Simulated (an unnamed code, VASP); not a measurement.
# One calculation of BSb2As3, two programs

```
CELL_PARAMETERS angstrom
5.50774 0.00000 0.00000
-2.75387 4.76984 0.00000
0.00000 0.00000 8.34602
ATOMIC_POSITIONS crystal
B 0.00000 0.00000 0.50000
Sb 0.00000 0.00000 0.24967
Sb 0.00000 0.00000 0.75033
As 0.50000 0.00000 0.50000
As 0.00000 0.50000 0.50000
As 0.50000 0.50000 0.50000
```

Alike in both runs: functional PBE; k mesh 6 × 6 × 4; occupations gaussian, width 0.1 eV; no spin polarisation.

The unnamed code relaxed the structure, and its values are those at the end. VASP's run is a single point on that final structure, the one shown.

```csv
,VASP,unnamed code
version,VASP 6.6.1,unnamed code
potentials or method,"VASP PAW PBE potentials, release 64 (B, Sb_d_GW, As_d)","scalar-relativistic, plane waves, PAW"
plane-wave cutoff (eV),560,420
valence electrons in the cell,78,78
```

The unnamed code gave:

```
gap on the k mesh at the Fermi level (eV) : none
pressure (GPa)                            : 0.0
rms of the force components (eV/Å)        : 0.008
```

Q: Which values does VASP return?

A: gap on the k mesh at the Fermi level (eV): none; pressure (GPa): 0.0; rms of the force components (eV/Å): 0.010.

A gap of «none» marks a metal or a gap that the smearing closes.

Neither program's run includes spin-orbit coupling.

How long it took:

|  | unnamed code | VASP |
| --- | --- | --- |
| wall time | 155 s | not given |
| run on | 1 thread | 1 core |
| processor | Intel Xeon at 2.7 GHz | Intel Xeon 6975P-C (Granite Rapids) |
| launch command | `dft run input.yaml --threads 1 --pin off --max-ram 2560MiB --backend cpu --events-out ev --progress --plain --runs-dir out` | `mpirun -np 1 vasp_std > vasp.out` |

Each run was timed once on a host shared with other jobs, which can slow it. The unnamed code's time covers its whole relaxation, of 11 steps. The unnamed code was a development build. These times show the scale of the cost.
